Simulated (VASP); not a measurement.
Set up this calculation in VASP 6.6.1, as the native input.

```yaml
Task: single point
Functional: LDA
Potentials_or_basis: VASP PAW LDA potentials, release 64 (Ni)
Cutoff: 520 eV
k_mesh: 24 × 24 × 24
Occupations: gaussian, width 0.15 eV
Spin: no spin polarisation
Dipole_correction: no
Further_INCAR_settings: ALGO = Normal; EDIFF = 1e-06; NBANDS = 11
```

The structure of Ni lies in POSCAR:

```
Ni
1.0
    0.0000000000      1.8092629499      1.8092629499
    1.8092629499      0.0000000000      1.8092629499
    1.8092629499      1.8092629499      0.0000000000
Ni
1
Direct
    0.0000000000      0.0000000000      0.0000000000
```

These files were run (other wordings do the same):

INCAR

```
  PREC = Accurate
  ENCUT = 520
  EDIFF = 1E-6
  ISMEAR = 0
  SIGMA = 0.15
  LREAL = F
  LASPH = T
  NELM = 100
  ALGO = Normal
  ISIF = 2
  LWAVE = F
  LCHARG = F
  NBANDS = 11
```

KPOINTS

```
regular mesh
0
Gamma
  24 24 24
```

Potentials or basis: VASP PAW LDA potentials, release 64 (Ni).

Command:

```bash
$ cat potpaw_LDA.64/Ni/POTCAR > POTCAR
$ mpirun -np 1 vasp_std > vasp.out
```

It gave:

```yaml
Pressure: -28.5 GPa
Band_gap_on_the_k_mesh: zero (bands 5 and 6 overlap by 0.83 eV)
```

Caveat: the cell stands under tension; the run has no spin polarisation.

Run time: 89 s on 1 thread of Intel(R) Xeon(R) Platinum 8259CL CPU @ 2.50GHz (Skylake/Cascade Lake) (shared host), peak memory 0.16 GiB.
